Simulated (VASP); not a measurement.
Input of a VASP 6.6.1 run:

The input INCAR:

```
SYSTEM = Cs3Pr
  PREC = Accurate
  ENCUT = 500
  EDIFF = 1E-6
  ISMEAR = 0
  SIGMA = 0.2
  LREAL = .FALSE.
  LASPH = .TRUE.
  NELM = 200
  ALGO = Normal
  ISIF = 2
  LWAVE = .FALSE.
  LCHARG = .FALSE.
  GGA = PE
  NBANDS = 27
  GGA_COMPAT = .FALSE.
  LMAXMIX = 6
```

KPOINTS

```
regular mesh
0
G
  6 6 2
  0 0 0
```

The input POSCAR:

```
Cs3Pr
1.0
    4.4841988178      0.0000000031      0.0000000000
   -2.2420994116      3.8834300902      0.0000000000
    0.0000000000      0.0000000000     16.5496675950
Cs Pr
3 1
Direct
    0.0000000000      0.0000000000      0.0000000000
    0.6666666667      0.3333333333      0.7187217306
    0.6666666667      0.3333333333      0.2812782694
    0.0000000000      0.0000000000      0.5000000000
```

Potentials or basis: VASP PAW PBE potentials, release 64 (Cs_sv, Pr_3), 4f in core.

The run is started by

```sh
$ cat potpaw_PBE.64/Cs_sv/POTCAR potpaw_PBE.64/Pr_3/POTCAR > POTCAR
$ mpirun -np 1 vasp_std > vasp.out
```

(1) What does it give for the pressure?

(2) What does it give for the band gap on the k mesh?

(3) What does it give for the largest force?

## Answers

(1) 0.1 GPa.

(2) zero (bands 19 and 20 overlap by 0.76 eV).

(3) 0.025 eV/Å.

Caveat: spin-orbit coupling is left out, which moves the levels of the heavy elements; the 4f electrons are frozen in the core, so they carry no moment and show no levels.

Cost: the PBE single point behind this (4 atoms in its input) took 2.5 min on one MPI rank of Intel Xeon Platinum 8488C (Sapphire Rapids). The host was shared with other jobs, which can slow a run.
